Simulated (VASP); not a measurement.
# KSr2H6 (Fm-3m) in VASP: a series of runs

Runs on KSr2H6. Level: r2SCAN. Tasks: single point, relaxation of cell and atoms.

Everything below comes from runs of VASP 6.6.1. Logs are shortened: lines on timing, memory, paths and dates and some standing lists are left out, and cuts for length are marked.

### Step 1. The cell of the first run

It takes space group Fm-3m (No. 225, cubic). The conventional cell has a = 8.115 Å, b = 8.115 Å, c = 8.115 Å, α = 90.00°, β = 90.00°, γ = 90.00°. Within 3.1 Å of K (site symmetry m-3m) lie 6 H at 2.33 Å. Sr (site symmetry -43m) has 12 H at 2.89 Å and 4 K at 3.51 Å within 3.8 Å. Within 3.1 Å of H (site symmetry 4mm) lie 1 K at 2.33 Å and 4 H at 2.44 Å and 4 Sr at 2.89 Å.

### Step 2. Single point, r2SCAN

POSCAR reads:

```
KSr2H6
1.0
    0.0000000000      4.0577222879      4.0577222879
    4.0577222879      0.0000000000      4.0577222879
    4.0577222879      4.0577222879      0.0000000000
K Sr H
1 2 6
Direct
    0.0000000000      0.0000000000      0.0000000000
    0.2500000000      0.2500000000      0.2500000000
    0.7500000000      0.7500000000      0.7500000000
    0.7127224947      0.2872775053      0.2872775053
    0.2872775053      0.7127224947      0.2872775053
    0.2872775053      0.7127224947      0.7127224947
    0.7127224947      0.2872775053      0.7127224947
    0.2872775053      0.2872775053      0.7127224947
    0.7127224947      0.7127224947      0.2872775053
```

INCAR.step1 reads:

```
SYSTEM = KSr2H6
PREC = Accurate ; ENCUT = 520
ISMEAR = -1 ; SIGMA = 0.0627
LREAL = .False. ; LASPH = .True.
NELM = 80 ; NBANDS = 28
GGA = PE ; ALGO = Normal
EDIFF = 1E-4 ; LWAVE = .True.
LCHARG = .False.
```

INCAR.step2 reads:

```
SYSTEM = KSr2H6
PREC = Accurate ; ENCUT = 520
EDIFF = 1E-6 ; ISMEAR = -1
SIGMA = 0.0627 ; LREAL = .False.
LASPH = .True. ; NELM = 80
ALGO = Normal ; ISIF = 2
LWAVE = .False. ; LCHARG = .False.
METAGGA = R2SCAN ; LMIXTAU = .True.
NBANDS = 28 ; ISTART = 1
```

KPOINTS reads:

```
regular mesh
0
Gamma
  7 7 7
  0 0 0
```

Potentials or basis: VASP PAW PBE potentials, release 64 (K_sv, Sr_sv, H).

Command:

```sh
cat potpaw_PBE.64/K_sv/POTCAR potpaw_PBE.64/Sr_sv/POTCAR potpaw_PBE.64/H/POTCAR > POTCAR
cp INCAR.step1 INCAR
mpirun -np 1 vasp_std > vasp.out
cp INCAR.step2 INCAR
mpirun -np 1 vasp_std > vasp.out
```

OUTCAR:

```text
SYSTEM = KSr2H6
   PREC = Accurate
   ENCUT = 520
   EDIFF = 1E-6
   ISMEAR = -1
   LREAL = .False.
   LASPH = .True.
   NELM = 80
   ISIF = 2
   METAGGA = R2SCAN
   ISTART = 1

 ion  position               nearest neighbor table
   1  0.000  0.000  0.000-   4 2.33   5 2.33   6 2.33   7 2.33   8 2.33   9 2.33   2 3.51   3 3.51
                             3 3.51   3 3.51   3 3.51   2 3.51   2 3.51   2 3.51
   2  0.250  0.250  0.250-   4 2.89   5 2.89   8 2.89   6 2.89   7 2.89   8 2.89   5 2.89   6 2.89
                             9 2.89   4 2.89   7 2.89   9 2.89   1 3.51   1 3.51   1 3.51   1 3.51
   3  0.750  0.750  0.750-   5 2.89   6 2.89   8 2.89   4 2.89   7 2.89   8 2.89   4 2.89   5 2.89
                             9 2.89   6 2.89   7 2.89   9 2.89   1 3.51   1 3.51   1 3.51   1 3.51
   4  0.713  0.287  0.287-   1 2.33   2 2.89   2 2.89   3 2.89   3 2.89
   5  0.287  0.713  0.287-   1 2.33   2 2.89   2 2.89   3 2.89   3 2.89
   6  0.287  0.713  0.713-   1 2.33   2 2.89   2 2.89   3 2.89   3 2.89
   7  0.713  0.287  0.713-   1 2.33   2 2.89   2 2.89   3 2.89   3 2.89
   8  0.287  0.287  0.713-   1 2.33   2 2.89   2 2.89   3 2.89   3 2.89
   9  0.713  0.713  0.287-   1 2.33   2 2.89   2 2.89   3 2.89   3 2.89

  LATTYP: Found a face centered cubic cell.
 ALAT       =     8.1154445758

  Lattice vectors:

 A1 = (   0.0000000000,   4.0577222879,   4.0577222879)
 A2 = (   4.0577222879,   0.0000000000,   4.0577222879)
 A3 = (   4.0577222879,   4.0577222879,   0.0000000000)

Analysis of symmetry for initial positions (statically):
=====================================================================
 Subroutine PRICEL returns:
 Original cell was already a primitive cell.

 Routine SETGRP: Setting up the symmetry group for a
 face centered cubic supercell.

 Subroutine GETGRP returns: Found 48 space group operations
 (whereof 48 operations were pure point group operations)
 out of a pool of 48 trial point group operations.

The static configuration has the point symmetry O_h .

Analysis of symmetry for dynamics (positions and initial velocities):
=====================================================================
 Subroutine PRICEL returns:
 Original cell was already a primitive cell.

 Routine SETGRP: Setting up the symmetry group for a
 face centered cubic supercell.

 Subroutine GETGRP returns: Found 48 space group operations
 (whereof 48 operations were pure point group operations)
 out of a pool of 48 trial point group operations.

The dynamic configuration has the point symmetry O_h .

 Subroutine INISYM returns: Found 48 space group operations
[... 114 lines left out ...]
   POTIM  = 0.5000    time-step for ionic-motion
   TEBEG  =    0.0;   TEEND  =   0.0 temperature during run
   PSTRESS=    0.0 pullay stress
   NELECT =      35.0000    total number of electrons
   NUPDOWN=      -1.0000    fix difference up-down
   EMIN   =  10.00;   EMAX   =-10.00  energy-range for DOS
   EFERMI =   0.00;   METHOD = LEGACY
   ISMEAR =    -1;   SIGMA  =   0.06  broadening in eV -4-tet -1-fermi 0-gaus
   EFERMI_NEDOS =   21; number of points for ismear=-14 and -15
   IALGO  =     38    algorithm
   IMIX   =      4    mixing-type and parameters
     AMIX     =   0.40;   BMIX     =  1.00
     AMIX_MAG =   1.60;   BMIX_MAG =  1.00
  volume/ion in A,a.u.               =      14.85       100.19
  Fermi-wavevector in a.u.,A,eV,Ry     =   1.047463  1.979417 14.928012  1.097178
  Thomas-Fermi vector in A             =   2.182344
   LORBIT       =      0    0 simple, 1 ext, 2 COOP (PROOUT), +10 PAW based schemes
   METAGGA = R2SCAN    functional components
   LHFCALC =     F    Hartree Fock is set to
   AEXX    =    0.0000 exact exchange contribution
   IVDW    =     0    specifies the selected vdW correction
   LEPSILON=     F    determine dielectric tensor
   LRPA    =     F    only Hartree local field effects (RPA)
 non-spin polarized calculation
  energy-cutoff  :      520.00
  volume of cell :      133.62
 maximum number of plane-waves:      3647
 NGX is ok and might be reduce to    48

 number of electron      35.0000003 magnetization

 Free energy of the ion-electron system (eV)
  ---------------------------------------------------
  ext. energy  EPLUGINS =         0.00000000
  ---------------------------------------------------
  free energy    TOTEN  =       -55.63135180 eV

  energy without entropy =      -55.58016551  energy(sigma->0) =      -55.60575866

 E-fermi :   0.2748     XC(G=0):  -8.8825

 val. band max:        0.2371541789   @ k =   0.4286   0.2857   0.0000
 cond. band min:       0.3145517533   @ k =  -0.4286   0.1429   0.0000
 fundamental gap:      0.0773975744
 Fermi energy:         0.2748320208

 k-point     1 :       0.0000    0.0000    0.0000
  band No.  band energies     occupation
      1     -36.0441      2.00000
      2     -36.0160      2.00000
      3     -29.9533      2.00000
      4     -17.4590      2.00000
      5     -17.4590      2.00000
      6     -17.4590      2.00000
[... 609 lines left out ...]
     27       6.5143      0.00000
     28       6.6261      0.00000

------------------------ aborting loop because EDIFF is reached ----------------------------------------

  FORCE on cell =-STRESS in cart. coord.  units (eV):
  Direction    XX          YY          ZZ          XY          YZ          ZX
  --------------------------------------------------------------------------------------
  -------------------------------------------------------------------------------------
  Total        0.0454992      0.0454992      0.0454992     -0.0000000      0.0000000     -0.0000000
  in kB        0.5455541      0.5455541      0.5455541     -0.0000000      0.0000000     -0.0000000
  external PRESSURE =       0.5455541 kB  Pullay stress =       0.0000000 kB

 VOLUME and BASIS-vectors are now :
 -----------------------------------------------------------------------------
  energy-cutoff  :      520.00
  volume of cell :      133.62
      direct lattice vectors                 reciprocal lattice vectors
     0.000000000  4.057722288  4.057722288    -0.123221838  0.123221838  0.123221838
     4.057722288  0.000000000  4.057722288     0.123221838 -0.123221838  0.123221838
     4.057722288  4.057722288  0.000000000     0.123221838  0.123221838 -0.123221838

 POSITION                                       TOTAL-FORCE (eV/Angst)
 -----------------------------------------------------------------------------------
      0.00000      0.00000      0.00000        -0.000000      0.000000      0.000000
      2.02886      2.02886      2.02886        -0.000000      0.000000      0.000000
      6.08658      6.08658      6.08658        -0.000000      0.000000      0.000000
      2.33138      4.05772      4.05772         0.008202      0.000000      0.000000
      4.05772      2.33138      4.05772        -0.000000      0.008202      0.000000
      5.78406      4.05772      4.05772        -0.008202      0.000000      0.000000
      4.05772      5.78406      4.05772        -0.000000     -0.008202      0.000000
      4.05772      4.05772      2.33138        -0.000000      0.000000      0.008202
      4.05772      4.05772      5.78406        -0.000000      0.000000     -0.008202
 -----------------------------------------------------------------------------------
    total drift:                               -0.000000     -0.000000      0.000000

  FREE ENERGIE OF THE ION-ELECTRON SYSTEM (eV)
  ---------------------------------------------------
  free  energy   TOTEN  =       -55.6313518041 eV

  energy  without entropy=      -55.5801655123  energy(sigma->0) =      -55.60575866
```

OUTCAR.step1:

```text
SYSTEM = KSr2H6
   PREC = Accurate
   ENCUT = 520
   ISMEAR = -1
   LREAL = .False.
   LASPH = .True.
[... 864 lines left out ...]
      4.05772      5.78406      4.05772        -0.000000     -0.061515      0.000000
      4.05772      4.05772      2.33138        -0.000000     -0.000000      0.061515
      4.05772      4.05772      5.78406        -0.000000     -0.000000     -0.061515
 -----------------------------------------------------------------------------------
    total drift:                               -0.000000     -0.000000      0.000000

  FREE ENERGIE OF THE ION-ELECTRON SYSTEM (eV)
  ---------------------------------------------------
  free  energy   TOTEN  =       -22.7943483880 eV

  energy  without entropy=      -22.7449461847  energy(sigma->0) =      -22.76964729
```

Wall time 5.1 min (1 thread of Intel Xeon Platinum 8559C (Emerald Rapids), shared host); peak memory 0.39 GiB.

Results:

- Free energy: -55.6314 eV
- Pressure: 0.1 GPa
- Largest force: 0.008 eV/Å
- Band gap on the k mesh: zero (an odd number of electrons rules out a gap without spin polarisation)

Forces in eV/Å, atoms in the order of the input:
```
K    0.000  0.000  0.000
Sr   0.000  0.000  0.000
Sr   0.000  0.000  0.000
H    0.008  0.000  0.000
H    0.000  0.008  0.000
H   -0.008  0.000  0.000
H    0.000 -0.008  0.000
H    0.000  0.000  0.008
H    0.000  0.000 -0.008
```

Levels at points of the mesh, in eV from the Fermi level:
| k point | band 15 | band 16 | band 17 | band 18 | band 19 | band 20 | band 21 | band 22 |
| --- | --- | --- | --- | --- | --- | --- | --- | --- |
| (0.00, 0.00, 0.00) | -1.41 | -1.41 | -0.77 | -0.77 | 4.62 | 4.62 | 4.62 | 5.73 |

Caveat: the PAW data sets were made with another functional, which shifts forces and pressure a little; an odd number of electrons without spin polarisation forces a metal; a magnetic or distorted state may lie lower.

### Step 3. Relaxation of cell and atoms, r2SCAN

This run uses another cell than the first one, of 14.25 Å³/atom.

POSCAR reads:

```
KSr2H6
1.0
    0.0000000000      4.0022710000      4.0022710000
    4.0022710000      0.0000000000      4.0022710000
    4.0022710000      4.0022710000      0.0000000000
K Sr H
1 2 6
Direct
    0.0000000000      0.0000000000      0.0000000000
    0.2500000000      0.2500000000      0.2500000000
    0.7500000000      0.7500000000      0.7500000000
    0.7770000000      0.2230000000      0.2230000000
    0.2230000000      0.7770000000      0.2230000000
    0.2230000000      0.7770000000      0.7770000000
    0.7770000000      0.2230000000      0.7770000000
    0.2230000000      0.2230000000      0.7770000000
    0.7770000000      0.7770000000      0.2230000000
```

INCAR.step1 reads:

```
SYSTEM = KSr2H6
PREC = Accurate ; ENCUT = 600
ISMEAR = -1 ; SIGMA = 0.0627
LREAL = .FALSE. ; LASPH = .TRUE.
NELM = 60 ; GGA = PE
ALGO = Normal ; EDIFF = 1E-4
LWAVE = .TRUE. ; LCHARG = .FALSE.
```

INCAR.step2 reads:

```
SYSTEM = KSr2H6
PREC = Accurate ; ENCUT = 600
EDIFF = 1E-6 ; ISMEAR = -1
SIGMA = 0.0627 ; LREAL = .FALSE.
LASPH = .TRUE. ; NELM = 60
ALGO = Normal ; ISIF = 3
LWAVE = .FALSE. ; LCHARG = .FALSE.
METAGGA = R2SCAN ; LMIXTAU = .TRUE.
IBRION = 2 ; NSW = 60
EDIFFG = -0.03 ; ISTART = 1
```

KPOINTS reads:

```
regular mesh
0
G
  7 7 7
  0 0 0
```

Potentials or basis: VASP PAW PBE potentials, release 64 (K_sv, Sr_sv, H).

Command:

```sh
cat potpaw_PBE.64/K_sv/POTCAR potpaw_PBE.64/Sr_sv/POTCAR potpaw_PBE.64/H/POTCAR > POTCAR
cp INCAR.step1 INCAR
mpirun -np 1 vasp_std > vasp.out
cp INCAR.step2 INCAR
mpirun -np 1 vasp_std > vasp.out
```

OUTCAR:

```text
SYSTEM = KSr2H6
   PREC = Accurate
   ENCUT = 600
   EDIFF = 1E-6
   ISMEAR = -1
   LREAL = .FALSE.
   LASPH = .TRUE.
   NELM = 60
   ISIF = 3
   METAGGA = R2SCAN
   IBRION = 2
   NSW = 60
   EDIFFG = -0.03
   ISTART = 1

 ion  position               nearest neighbor table
   1  0.000  0.000  0.000-   4 1.79   5 1.79   6 1.79   7 1.79   8 1.79   9 1.79   3 3.47   3 3.47
                             2 3.47   3 3.47   3 3.47   2 3.47   2 3.47   2 3.47
   2  0.250  0.250  0.250-   4 2.84   7 2.84   9 2.84   5 2.84   6 2.84   9 2.84   6 2.84   7 2.84
                             8 2.84   4 2.84   5 2.84   8 2.84   1 3.47   1 3.47   1 3.47   1 3.47
   3  0.750  0.750  0.750-   6 2.84   7 2.84   9 2.84   4 2.84   5 2.84   9 2.84   4 2.84   7 2.84
                             8 2.84   5 2.84   6 2.84   8 2.84   1 3.47   1 3.47   1 3.47   1 3.47
   4  0.777  0.223  0.223-   1 1.79   3 2.84   3 2.84   2 2.84   2 2.84
   5  0.223  0.777  0.223-   1 1.79   3 2.84   3 2.84   2 2.84   2 2.84
   6  0.223  0.777  0.777-   1 1.79   3 2.84   3 2.84   2 2.84   2 2.84
   7  0.777  0.223  0.777-   1 1.79   3 2.84   3 2.84   2 2.84   2 2.84
   8  0.223  0.223  0.777-   1 1.79   3 2.84   3 2.84   2 2.84   2 2.84
   9  0.777  0.777  0.223-   1 1.79   3 2.84   3 2.84   2 2.84   2 2.84

  LATTYP: Found a face centered cubic cell.
 ALAT       =     8.0045420000

  Lattice vectors:

 A1 = (   0.0000000000,   4.0022710000,   4.0022710000)
 A2 = (   4.0022710000,   0.0000000000,   4.0022710000)
 A3 = (   4.0022710000,   4.0022710000,   0.0000000000)

Analysis of symmetry for initial positions (statically):
=====================================================================
 Subroutine PRICEL returns:
 Original cell was already a primitive cell.

 Routine SETGRP: Setting up the symmetry group for a
[... 304 lines left out ...]

 E-fermi :  -0.1228     XC(G=0):  -8.6915

 val. band max:       -0.1469344136   @ k =   0.4286   0.0000   0.0000
 cond. band min:      -0.0910890586   @ k =   0.4286   0.4286   0.0000
 fundamental gap:      0.0558453550
 Fermi energy:        -0.1227783643

 k-point     1 :       0.0000    0.0000    0.0000
  band No.  band energies     occupation
      1     -36.3719      2.00000
      2     -36.3490      2.00000
      3     -29.9320      2.00000
      4     -17.7659      2.00000
      5     -17.7659      2.00000
      6     -17.7659      2.00000
[... 489 lines left out ...]
     21       4.7015      0.00000
     22       4.7621      0.00000

[... ionic steps 4 to 7 ...]

--------------------------------------- Ionic step        8  -------------------------------------------

 number of electron      34.9999998 magnetization

------------------------ aborting loop because EDIFF is reached ----------------------------------------
[... 81 lines left out ...]
--------------------------------------- Ionic step       10  -------------------------------------------

 number of electron      35.0000002 magnetization

 Free energy of the ion-electron system (eV)
  ---------------------------------------------------
  ext. energy  EPLUGINS =         0.00000000
  ---------------------------------------------------
  free energy    TOTEN  =       -55.63411548 eV

  energy without entropy =      -55.58292640  energy(sigma->0) =      -55.60852094

 E-fermi :   0.2745     XC(G=0):  -8.8777

 val. band max:        0.2386419918   @ k =   0.4286   0.2857   0.0000
 cond. band min:       0.3132382467   @ k =  -0.4286   0.1429   0.0000
 fundamental gap:      0.0745962549
 Fermi energy:         0.2744663859

 k-point     1 :       0.0000    0.0000    0.0000
  band No.  band energies     occupation
      1     -36.0517      2.00000
      2     -36.0238      2.00000
      3     -29.9639      2.00000
      4     -17.4660      2.00000
      5     -17.4660      2.00000
      6     -17.4660      2.00000
[... 525 lines left out ...]
  FREE ENERGIE OF THE ION-ELECTRON SYSTEM (eV)
  ---------------------------------------------------
  free  energy   TOTEN  =       -55.6341154810 eV

  energy  without entropy=      -55.5829264044  energy(sigma->0) =      -55.60852094

 reached required accuracy - stopping structural energy minimisation
```

OUTCAR.step1:

```text
SYSTEM = KSr2H6
   PREC = Accurate
   ENCUT = 600
   ISMEAR = -1
   LREAL = .FALSE.
   LASPH = .TRUE.
[... 744 lines left out ...]
      4.00227      6.21953      4.00227         0.000000     -3.109191     -0.000000
      4.00227      4.00227      1.78501         0.000000     -0.000000      3.109191
      4.00227      4.00227      6.21953         0.000000     -0.000000     -3.109191
 -----------------------------------------------------------------------------------
    total drift:                               -0.000000     -0.000000     -0.000000

  FREE ENERGIE OF THE ION-ELECTRON SYSTEM (eV)
  ---------------------------------------------------
  free  energy   TOTEN  =       -18.4059852140 eV

  energy  without entropy=      -18.3479877820  energy(sigma->0) =      -18.37698650
```

It took 46 min on 1 thread of Intel Xeon Platinum 8559C (Emerald Rapids), shared host; peak memory 0.43 GiB.

Results:

| Property | Result |
| --- | --- |
| Free energy | -55.6341 eV |
| Relaxed volume | 14.87 Å³/atom |
| Relaxed cell | a = 5.741 Å, b = 5.741 Å, c = 5.741 Å, α = 60.00°, β = 60.00°, γ = 60.00° |
| Space group after relaxing (to 0.1 Å) | Fm-3m (No. 225) |
| Energy gained by relaxing | 497.8 meV/atom |
| Ionic steps | 10 |
| Pressure after relaxing | 0.1 GPa |
| Band gap on the k mesh | zero (an odd number of electrons rules out a gap without spin polarisation) |

Forces in eV/Å, atoms in the order of the input:
```
K    0.000  0.000  0.000
Sr   0.000  0.000  0.000
Sr   0.000  0.000  0.000
H   -0.002  0.000  0.000
H    0.000 -0.002  0.000
H    0.002  0.000  0.000
H    0.000  0.002  0.000
H    0.000  0.000 -0.002
H    0.000  0.000  0.002
```

The path:
```csv
step,energy change (eV),largest force (eV/Å),pressure (GPa),volume (Å³)
1,0.0000,3.2367,12.04,128.22
2,-3.0143,1.4690,1.91,149.13
3,-3.7241,0.5924,-2.37,167.27
4,-3.7369,0.5106,-2.73,169.48
5,-3.9654,0.4619,-2.26,161.57
6,-4.3894,0.3152,0.01,139.31
7,-4.4246,0.2362,1.73,129.25
8,-4.4278,0.2514,1.38,131.03
9,-4.4778,0.0463,0.31,133.24
10,-4.4799,0.0022,0.06,133.80
```

Final structure:
```xyz
9
Lattice="0.0000 4.0595 4.0595 4.0595 0.0000 4.0595 4.0595 4.0595 0.0000" Properties=species:S:1:pos:R:3 pbc="T T T"
K     0.0000    0.0000    0.0000
Sr    2.0298    2.0298    2.0298
Sr    6.0893    6.0893    6.0893
H     2.3347    4.0595    4.0595
H     4.0595    2.3347    4.0595
H     5.7843    4.0595    4.0595
H     4.0595    5.7843    4.0595
H     4.0595    4.0595    2.3347
H     4.0595    4.0595    5.7843
```

Levels at points of the mesh, in eV from the Fermi level:
```csv
k point,band 15,band 16,band 17,band 18,band 19,band 20,band 21,band 22
"(0.00, 0.00, 0.00)",-1.41,-1.41,-0.76,-0.76,4.62,4.62,4.62,5.84
```

Caveat: the PAW data sets were made with another functional, which shifts forces and pressure a little; an odd number of electrons without spin polarisation forces a metal; a magnetic or distorted state may lie lower.

The gap in the log of VASP goes by the Fermi energy; the results here count the filled bands.